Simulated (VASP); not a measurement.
A run of VASP 6.6.1 is set up as follows.

The input INCAR:

```
PREC = Accurate
ENCUT = 500
EDIFF = 1E-6
ISMEAR = -1
SIGMA = 0.15
LREAL = False
LASPH = True
NELM = 120
ALGO = Normal
ISIF = 2
LWAVE = False
LCHARG = False
GGA = CA
NBANDS = 10
GGA_COMPAT = False
```

Contents of KPOINTS:

```
Automatic mesh
0
Gamma
  14 14 7
```

The input POSCAR:

```
Al
1.0
    2.8124553500      0.0000000000      0.0000000000
   -1.4062276800      2.4356577800      0.0000000000
    0.0000000000      0.0000000000      4.8668500000
Al
2
Direct
    0.6666666700      0.3333333300      0.7500000000
    0.3333333300      0.6666666700      0.2500000000
```

Potentials or basis: VASP PAW LDA potentials, release 64 (Al).

Launch:

```console
$ cat potpaw_LDA.64/Al/POTCAR > POTCAR
$ mpirun -np 1 vasp_std > vasp.out
```

Q: What does it give for the pressure?

A: -2.9 GPa.

Q: What does it give for the band gap on the k mesh?

A: Zero (bands 3 and 4 overlap by 5.32 eV).

Stress tensor (GPa, compression positive):
```
-2.39  0.00  0.00
 0.00 -2.39  0.00
 0.00  0.00 -3.81
```

The LDA single point behind this (2 atoms in its input) took 12 s on one MPI rank of Intel Xeon 8481C. The host was shared with other jobs.
